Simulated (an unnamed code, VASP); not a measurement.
**Hf in VASP and in the unnamed code**

```
Hf
1.0
    -1.82696    1.82696    1.82696
     1.82696   -1.82696    1.82696
     1.82696    1.82696   -1.82696
Hf
1
Direct
  0.00000 0.00000 0.00000
```

Alike in both runs: task single point; functional PBE; k mesh 8 × 8 × 8; occupations gaussian, width 0.1 eV; no spin polarisation.

|  | VASP | unnamed code |
| --- | --- | --- |
| version | VASP 6.6.1 | unnamed code |
| potentials or method | VASP PAW PBE potentials, release 64 (Hf_pv) | scalar-relativistic, plane waves, PAW |
| plane-wave cutoff (eV) | 500 | 420 |
| valence electrons in the cell | 10 | 26 |

The unnamed code gave:

| Quantity | Value |
| --- | --- |
| gap on the k mesh at the Fermi level (eV) | none |
| pressure (GPa) | -8.2 |

**Question.** What did VASP give for the same quantities?

**Answer.** gap on the k mesh at the Fermi level (eV): none; pressure (GPa): -8.6.

A gap of «none» marks a metal or a gap that the smearing closes. With one functional, cell and mesh, what is left measures potentials, basis and numerics. VASP's potentials hold 10 valence electrons a cell and the unnamed code's 26, so a difference there can come from the potentials and not from the codes.

Neither program's run includes spin-orbit coupling.

How long it took:

- unnamed code: 0.53 s of wall time on 1 thread (processor not recorded), started by `dft run input.yaml --threads 1 --pin off --max-ram 1331MiB --backend cpu --events-out ev --progress --plain --runs-dir out`.

Each run was timed once on a host shared with other jobs, which can slow it. A run may also have computed things that aren't shown. The unnamed code was a development build. These times show the scale of the cost.
